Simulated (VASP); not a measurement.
# Cu (Fm-3m) in VASP: notebook

Cu is run at these levels: LDA; tasks: single point, relaxation of cell and atoms.

Everything below comes from runs of VASP 6.6.1. Logs are shortened: lines on timing, memory, paths and dates and some standing lists are left out, and cuts for length are marked.

### Step 1. The cell of the first run

Symmetry: Fm-3m, No. 225, cubic system. The conventional cell has a = 3.519 Å, b = 3.519 Å, c = 3.519 Å, α = 90.00°, β = 90.00°, γ = 90.00°. Cu (site symmetry m-3m) has 12 Cu at 2.49 Å within 3.3 Å.

### Step 2. Single point, LDA

The input, INCAR:

```
PREC = Accurate
ENCUT = 600
EDIFF = 1E-6
ISMEAR = -1
SIGMA = 0.15
LREAL = False
LASPH = True
NELM = 120
ALGO = Normal
ISIF = 2
LWAVE = False
LCHARG = True
LELF = True
LVHAR = True
NBANDS = 12
GGA_COMPAT = False
```

The input, KPOINTS:

```
regular mesh
0
Gamma
  20 20 20
```

The input, POSCAR:

```
Cu
1.0
    0.0000000000      1.7594049038      1.7594049038
    1.7594049038      0.0000000000      1.7594049038
    1.7594049038      1.7594049038      0.0000000000
Cu
1
Direct
    0.0000000000      0.0000000000      0.0000000000
```

Potentials or basis: VASP PAW LDA potentials, release 64 (Cu).

The run is started by

```bash
$ cat potpaw_LDA.64/Cu/POTCAR > POTCAR
$ mpirun -np 1 vasp_std > vasp.out
```

OUTCAR:

```text
PREC = Accurate
   ENCUT = 600
   EDIFF = 1E-6
   ISMEAR = -1
   LREAL = False
   LASPH = True
   NELM = 120
   ISIF = 2

 ion  position               nearest neighbor table
   1  0.000  0.000  0.000-

  LATTYP: Found a face centered cubic cell.
 ALAT       =     3.5188098076

  Lattice vectors:

 A1 = (   0.0000000000,   1.7594049038,   1.7594049038)
 A2 = (   1.7594049038,   0.0000000000,   1.7594049038)
 A3 = (   1.7594049038,   1.7594049038,   0.0000000000)

Analysis of symmetry for initial positions (statically):
=====================================================================
 Subroutine PRICEL returns:
 Original cell was already a primitive cell.

 Routine SETGRP: Setting up the symmetry group for a
 face centered cubic supercell.

 Subroutine GETGRP returns: Found 48 space group operations
 (whereof 48 operations were pure point group operations)
 out of a pool of 48 trial point group operations.

The static configuration has the point symmetry O_h .

Analysis of symmetry for dynamics (positions and initial velocities):
=====================================================================
 Subroutine PRICEL returns:
 Original cell was already a primitive cell.

 Routine SETGRP: Setting up the symmetry group for a
 face centered cubic supercell.

 Subroutine GETGRP returns: Found 48 space group operations
 (whereof 48 operations were pure point group operations)
 out of a pool of 48 trial point group operations.

The dynamic configuration has the point symmetry O_h .

 Subroutine INISYM returns: Found 48 space group operations
 (whereof 48 operations are pure point group operations),
 and found     1 'primitive' translations

----------------------------------------------------------------------------------------

                                     Primitive cell

  volume of cell :      10.8925

  direct lattice vectors                    reciprocal lattice vectors
     0.000000000  1.759404904  1.759404904    -0.284186999  0.284186999  0.284186999
     1.759404904  0.000000000  1.759404904     0.284186999 -0.284186999  0.284186999
     1.759404904  1.759404904  0.000000000     0.284186999  0.284186999 -0.284186999

  length of vectors
     2.488174277  2.488174277  2.488174277     0.492226321  0.492226321  0.492226321

  position of ions in fractional coordinates (direct lattice)
     0.000000000  0.000000000  0.000000000

  ion indices of the primitive-cell ions
   primitive index   ion index
                 1           1

----------------------------------------------------------------------------------------

 KPOINTS: regular mesh

Automatic generation of k-mesh.
 Grid dimensions read from file:
 generate k-points for:   20   20   20

 Generating k-lattice:

  Cartesian coordinates                     Fractional coordinates (reciprocal lattice)
    -0.014209350  0.014209350  0.014209350     0.050000000  0.000000000  0.000000000
     0.014209350 -0.014209350  0.014209350     0.000000000  0.050000000  0.000000000
     0.014209350  0.014209350 -0.014209350     0.000000000  0.000000000  0.050000000

  Length of vectors
     0.024611316  0.024611316  0.024611316

  Shift w.r.t. Gamma in fractional coordinates (k-lattice)
     0.000000000  0.000000000  0.000000000

 Subroutine IBZKPT returns following result:
 ===========================================

 Found    256 irreducible k-points:

 Following reciprocal coordinates:
            Coordinates               Weight
  0.000000  0.000000  0.000000      1.000000
  0.050000  0.000000  0.000000      8.000000
  0.100000  0.000000  0.000000      8.000000
  0.150000  0.000000  0.000000      8.000000
  0.200000  0.000000  0.000000      8.000000
  0.250000  0.000000  0.000000      8.000000
[... 16 lines left out ...]
 -0.400000  0.050000  0.000000     24.000000
 -0.350000  0.050000  0.000000     24.000000
 [... further k-points ...]
   k-points           NKPTS =    256   k-points in BZ     NKDIM =    256   number of bands    NBANDS=     12
   number of dos      NEDOS =    301   number of ions     NIONS =      1
   total plane-waves  NPLWV =   8000
   dimension x,y,z NGX =    20 NGY =   20 NGZ =   20
   dimension x,y,z NGXF=    40 NGYF=   40 NGZF=   40
   ions per type =               1
   NGX,Y,Z   is equivalent  to a cutoff of  13.36, 13.36, 13.36 a.u.
   NGXF,Y,Z  is equivalent  to a cutoff of  26.73, 26.73, 26.73 a.u.
 SYSTEM =  unknown system
   PREC   = accura    normal or accurate (medium, high low for compatibility)
   ISTART =      0    job   : 0-new  1-cont  2-samecut
   ICHARG =      2    charge: 1-file 2-atom 10-const
   ISPIN  =      1    spin polarized calculation?
   LNONCOLLINEAR =      F non collinear calculations
   LSORBIT =      F    spin-orbit coupling
   LASPH  =      T    aspherical Exc in radial PAW
   ENCUT  =  600.0 eV  44.10 Ry    6.64 a.u.   4.97  4.97  4.97*2*pi/ulx,y,z
   NELM   =    120;   NELMIN=  2; NELMDL= -5     # of ELM steps
   EDIFF  = 0.1E-05   stopping-criterion for ELM
   LREAL  =      F    real-space projection
   EDIFFG = 0.1E-04   stopping-criterion for IOM
   NSW    =      0    number of steps for IOM
   IBRION =     -1    ionic relax: 0-MD 1-quasi-New 2-CG
   NFREE  =      0    steps in history (QN), initial steepest desc. (CG)
   ISIF   =      2    stress and relaxation
   ISYM   =      2    0-nonsym 1-usesym 2-fastsym
   POTIM  = 0.5000    time-step for ionic-motion
   TEBEG  =    0.0;   TEEND  =   0.0 temperature during run
   PSTRESS=    0.0 pullay stress
   NELECT =      11.0000    total number of electrons
   NUPDOWN=      -1.0000    fix difference up-down
   EMIN   =  10.00;   EMAX   =-10.00  energy-range for DOS
   EFERMI =   0.00;   METHOD = LEGACY
   ISMEAR =    -1;   SIGMA  =   0.15  broadening in eV -4-tet -1-fermi 0-gaus
   EFERMI_NEDOS =   21; number of points for ismear=-14 and -15
   IALGO  =     38    algorithm
   IMIX   =      4    mixing-type and parameters
     AMIX     =   0.40;   BMIX     =  1.00
     AMIX_MAG =   1.60;   BMIX_MAG =  1.00
  volume/ion in A,a.u.               =      10.89        73.51
  Fermi-wavevector in a.u.,A,eV,Ry     =   1.642467  3.103812 36.704398  2.697697
  Thomas-Fermi vector in A             =   2.732764
   LORBIT       =      0    0 simple, 1 ext, 2 COOP (PROOUT), +10 PAW based schemes
   GGA     = CA    functional components
   LHFCALC =     F    Hartree Fock is set to
   AEXX    =    0.0000 exact exchange contribution
   IVDW    =     0    specifies the selected vdW correction
   LEPSILON=     F    determine dielectric tensor
   LRPA    =     F    only Hartree local field effects (RPA)
 non-spin polarized calculation
  energy-cutoff  :      600.00
  volume of cell :       10.89
 maximum number of plane-waves:       380
   NGX =  9   NGY =  9   NGZ =  9

 number of electron      10.9999998 magnetization

 Free energy of the ion-electron system (eV)
  ---------------------------------------------------
  ext. energy  EPLUGINS =         0.00000000
  ---------------------------------------------------
  free energy    TOTEN  =        -4.71853490 eV

  energy without entropy =       -4.69793200  energy(sigma->0) =       -4.70823345

 E-fermi :   8.4136     XC(G=0): -13.5826

 val. band max:        8.3900860839   @ k =  -0.4500   0.1000   0.0000
 cond. band min:       8.4187408211   @ k =   0.4500   0.3500   0.0000
 fundamental gap:      0.0286547372
 Fermi energy:         8.4135553044

 k-point     1 :       0.0000    0.0000    0.0000
  band No.  band energies     occupation
      1      -1.5841      2.00000
      2       5.0597      2.00000
      3       5.0597      2.00000
      4       5.0597      2.00000
      5       6.0088      2.00000
      6       6.0088      2.00000
      7      31.7155      0.00000
      8      34.8325      0.00000
      9      34.8325      0.00000
     10      34.8325      0.00000
     11      37.4494      0.00000
     12      37.4494      0.00000

 k-point     2 :       0.0500    0.0000    0.0000
  band No.  band energies     occupation
      1      -1.4875      2.00000
      2       5.0373      2.00000
      3       5.0795      2.00000
      4       5.0795      2.00000
      5       6.0007      2.00000
      6       6.0007      2.00000
      7      31.2829      0.00000
      8      33.5083      0.00000
      9      34.5280      0.00000
     10      34.5280      0.00000
     11      37.8829      0.00000
     12      37.8829      0.00000

 k-point     3 :       0.1000    0.0000    0.0000
  band No.  band energies     occupation
      1      -1.2003      2.00000
      2       4.9754      2.00000
      3       5.1327      2.00000
      4       5.1327      2.00000
      5       5.9823      2.00000
      6       5.9823      2.00000
      7      29.3762      0.00000
      8      32.6625      0.00000
      9      33.9319      0.00000
     10      33.9319      0.00000
     11      38.8244      0.00000
     12      38.8244      0.00000

 k-point     4 :       0.1500    0.0000    0.0000
  band No.  band energies     occupation
      1      -0.7322      2.00000
      2       4.8895      2.00000
      3       5.1985      2.00000
      4       5.1985      2.00000
      5       5.9731      2.00000
      6       5.9731      2.00000
      7      26.7657      0.00000
      8      32.3827      0.00000
      9      33.3322      0.00000
     10      33.3322      0.00000
     11      39.2970      0.00000
     12      39.6915      0.00000

 k-point     5 :       0.2000    0.0000    0.0000
  band No.  band energies     occupation
      1      -0.1030      2.00000
      2       4.8069      2.00000
      3       5.2429      2.00000
      4       5.2429      2.00000
      5       6.0047      2.00000
      6       6.0047      2.00000
      7      24.1050      0.00000
      8      32.0894      0.00000
      9      32.8112      0.00000
     10      32.8112      0.00000
     11      39.3160      0.00000
     12      39.3550      0.00000

 k-point     6 :       0.2500    0.0000    0.0000
  band No.  band energies     occupation
      1       0.6477      2.00000
      2       4.7725      2.00000
      3       5.2393      2.00000
      4       5.2393      2.00000
      5       6.0986      2.00000
      6       6.0986      2.00000
      7      21.5252      0.00000
      8      31.7010      0.00000
      9      32.3883      0.00000
     10      32.3883      0.00000
     11      38.1958      0.00000
     12      38.1958      0.00000

 k-point     7 :       0.3000    0.0000    0.0000
  band No.  band energies     occupation
      1       1.4389      2.00000
      2       4.8651      2.00000
      3       5.1948      2.00000
      4       5.1948      2.00000
      5       6.2403      2.00000
      6       6.2403      2.00000
      7      19.0765      0.00000
      8      31.2594      0.00000
      9      32.0652      0.00000
     10      32.0652      0.00000
     11      37.0338      0.00000
     12      37.0338      0.00000

 k-point     8 :       0.3500    0.0000    0.0000
  band No.  band energies     occupation
      1       2.1231      2.00000
      2       5.1341      2.00000
      3       5.1341      2.00000
      4       5.2134      2.00000
      5       6.3946      2.00000
      6       6.3946      2.00000
      7      16.8045      0.00000
      8      30.8361      0.00000
      9      31.8365      0.00000
     10      31.8365      0.00000
     11      36.0467      0.00000
     12      36.0467      0.00000
[... 166 lines left out ...]
 k-point    20 :       0.4500    0.0500    0.0000
  band No.  band energies     occupation
      1       2.7597      2.00000
      2       5.0111      2.00000
      3       5.0868      2.00000
      4       5.9763      2.00000
      5       6.6325      1.99999
      6       7.1171      1.99965
      7      13.7065      0.00000
      8      29.7837      0.00000
      9      30.4570      0.00000
     10      31.3292      0.00000
     11      35.6287      0.00000
     12      36.1346      0.00000

 k-point    21 :       0.5000    0.0500    0.0000
  band No.  band energies     occupation
      1       2.8472      2.00000
      2       4.9906      2.00000
      3       5.0612      2.00000
      4       6.2270      2.00000
      5       6.6544      1.99998
      6       7.6209      1.98991
      7      12.6470      0.00000
      8      29.5237      0.00000
      9      30.7929      0.00000
     10      30.9676      0.00000
     11      35.5598      0.00000
     12      35.7503      0.00000

 k-point    22 :      -0.4500    0.0500    0.0000
  band No.  band energies     occupation
      1       2.8315      2.00000
      2       4.9996      2.00000
      3       5.0618      2.00000
      4       6.2033      2.00000
      5       6.6120      1.99999
      6       7.5055      1.99531
      7      12.8829      0.00000
      8      29.2913      0.00000
      9      30.9078      0.00000
     10      31.3141      0.00000
     11      35.1684      0.00000
     12      36.0209      0.00000

 k-point    23 :      -0.4000    0.0500    0.0000
  band No.  band energies     occupation
      1       2.6989      2.00000
      2       5.0361      2.00000
      3       5.0891      2.00000
      4       5.8557      2.00000
      5       6.5099      1.99999
      6       7.0020      1.99984
      7      14.2444      0.00000
      8      29.1385      0.00000
      9      31.1035      0.00000
     10      31.9984      0.00000
     11      34.9783      0.00000
     12      36.4190      0.00000

 k-point    24 :      -0.3500    0.0500    0.0000
  band No.  band energies     occupation
      1       2.3629      2.00000
      2       5.0933      2.00000
      3       5.1390      2.00000
      4       5.2811      2.00000
      5       6.3622      2.00000
      6       6.6788      1.99998
      7      16.1570      0.00000
      8      29.1057      0.00000
      9      31.4955      0.00000
     10      32.7738      0.00000
     11      35.0481      0.00000
     12      36.8951      0.00000

 [... further k-points ...]
[... 5 lines left out ...]
  --------------------------------------------------------------------------------------
  -------------------------------------------------------------------------------------
  Total        0.0620065      0.0620065      0.0620065      0.0000000     -0.0000000      0.0000000
  in kB        9.1205311      9.1205311      9.1205311      0.0000000     -0.0000000      0.0000000
  external PRESSURE =       9.1205311 kB  Pullay stress =       0.0000000 kB

 VOLUME and BASIS-vectors are now :
 -----------------------------------------------------------------------------
  energy-cutoff  :      600.00
  volume of cell :       10.89
      direct lattice vectors                 reciprocal lattice vectors
     0.000000000  1.759404904  1.759404904    -0.284186999  0.284186999  0.284186999
     1.759404904  0.000000000  1.759404904     0.284186999 -0.284186999  0.284186999
     1.759404904  1.759404904  0.000000000     0.284186999  0.284186999 -0.284186999

 POSITION                                       TOTAL-FORCE (eV/Angst)
 -----------------------------------------------------------------------------------
      0.00000      0.00000      0.00000         0.000000      0.000000      0.000000
 -----------------------------------------------------------------------------------
    total drift:                                0.000000      0.000000      0.000000

  FREE ENERGIE OF THE ION-ELECTRON SYSTEM (eV)
  ---------------------------------------------------
  free  energy   TOTEN  =        -4.7185349034 eV

  energy  without entropy=       -4.6979319967  energy(sigma->0) =       -4.70823345
```

It took 36 s on 1 thread of Intel Xeon (Emerald Rapids), shared host; peak memory 0.15 GiB.

Results:

- Free energy: -4.7185 eV
- Pressure: 0.9 GPa
- Band gap on the k mesh: zero (an odd number of electrons rules out a gap without spin polarisation)

### Step 3. Relaxation of cell and atoms, LDA

The input, INCAR:

```
PREC = Accurate
ENCUT = 600
EDIFF = 1E-7
ISMEAR = -1
SIGMA = 0.15
LREAL = False
LASPH = True
NELM = 120
ALGO = Normal
ISIF = 3
LWAVE = False
LCHARG = False
IBRION = 2
NSW = 80
EDIFFG = -0.001
GGA_COMPAT = False
NELMIN = 4
```

The input, KPOINTS:

```
Automatic mesh
0
Gamma
  20 20 20
```

The input, POSCAR:

```
Cu
1.0
    0.0000000000      1.7591730666      1.7591730666
    1.7591730666      0.0000000000      1.7591730666
    1.7591730666      1.7591730666      0.0000000000
Cu
1
Direct
    0.0000000000      0.0000000000      0.0000000000
```

Potentials or basis: VASP PAW LDA potentials, release 64 (Cu).

The run is started by

```bash
$ cat potpaw_LDA.64/Cu/POTCAR > POTCAR
$ mpirun -np 1 vasp_std > vasp.out
```

Run time: 88 s. Hardware: 1 thread of Intel Xeon 8481C, shared host; peak memory 0.15 GiB.

It converged, with:

```yaml
Free_energy: -4.7187 eV
Relaxed_volume: 10.94 Å³/atom
Relaxed_cell: a = 2.492 Å, b = 2.492 Å, c = 2.492 Å, α = 60.00°, β = 60.00°, γ = 60.00°
Space_group_after_relaxing_to_0.1_Å: Fm-3m (No. 225)
Energy_gained_by_relaxing: 0.2 meV/atom
Ionic_steps: 11
Pressure_after_relaxing: 0.0 GPa
Band_gap_on_the_k_mesh: zero (an odd number of electrons rules out a gap without spin polarisation)
```

The path:
```csv
step,energy change (eV),largest force (eV/Å),pressure (GPa),volume (Å³)
1,0.0000,0.0000,0.98,10.89
2,-0.0001,0.0000,-0.79,10.99
3,-0.0002,0.0000,-0.07,10.95
4,-0.0002,0.0000,0.06,10.94
5,-0.0002,0.0000,0.05,10.94
6,-0.0002,0.0000,0.03,10.94
7,-0.0002,0.0000,0.02,10.94
8,-0.0002,0.0000,0.02,10.94
9,-0.0002,0.0000,0.02,10.94
10,-0.0002,0.0000,0.02,10.94
11,-0.0002,0.0000,0.01,10.94
```

Final structure:
```
Cu
1.0
     0.00000    1.76221    1.76221
     1.76221    0.00000    1.76221
     1.76221    1.76221    0.00000
Cu
1
Direct
  0.00000 0.00000 0.00000
```

Levels at points of the mesh, in eV from the Fermi level:
```tsv
k point	band 4	band 5	band 6	band 7	band 8	band 9
(0.00, 0.00, 0.00)	-3.34	-2.39	-2.39	23.27	26.34	26.34
(0.50, 0.00, 0.00)	-1.76	-1.76	-1.22	4.11	21.75	23.10
(0.50, 0.50, 0.00)	-1.60	-1.60	1.42	7.65	13.59	13.59
```

### Step 4. Single point, LDA

The input, INCAR:

```
ALGO = Normal
EDIFF = 1E-6
ENCUT = 600
GGA_COMPAT = False
ISIF = 2
ISMEAR = -1
LASPH = True
LCHARG = False
LREAL = False
LWAVE = False
NBANDS = 12
NELM = 120
PREC = Accurate
SIGMA = 0.15
```

The input, KPOINTS:

```
k-points
0
Gamma
  20 20 20
```

The input, POSCAR:

```
Cu
1.0
    0.0000000000      1.7594048864      1.7594048864
    1.7594048864      0.0000000000      1.7594048864
    1.7594048864      1.7594048864      0.0000000000
Cu
1
Direct
    0.0000000000      0.0000000000      0.0000000000
```

The run is started by

```bash
$ cat potpaw_LDA.64/Cu/POTCAR > POTCAR
$ mpirun -np 1 vasp_std > vasp.out
```

Run time: 22 s. Hardware: 1 thread of Intel Xeon 8481C, shared host; peak memory 0.15 GiB.

It converged, with:

| Quantity | Value |
| --- | --- |
| Free energy | -4.7185 eV |
| Pressure | 0.9 GPa |
| Band gap on the k mesh | zero (an odd number of electrons rules out a gap without spin polarisation) |

Levels at points of the mesh, in eV from the Fermi level:
```tsv
k point	band 2	band 3	band 4	band 5	band 6	band 7	band 8	band 9	band 10	band 11
(0.00, 0.00, 0.00)	-3.35	-3.35	-3.35	-2.40	-2.40	23.30	26.42	26.42	26.42	29.04
(0.50, 0.00, 0.00)	-3.39	-3.39	-1.76	-1.76	-1.24	4.13	21.78	23.18	23.18	26.25
(0.50, 0.50, 0.00)	-4.93	-1.78	-1.60	-1.60	1.41	7.68	13.62	13.62	18.47	21.62
```

The gap in the log of VASP goes by the Fermi energy; the results here count the filled bands.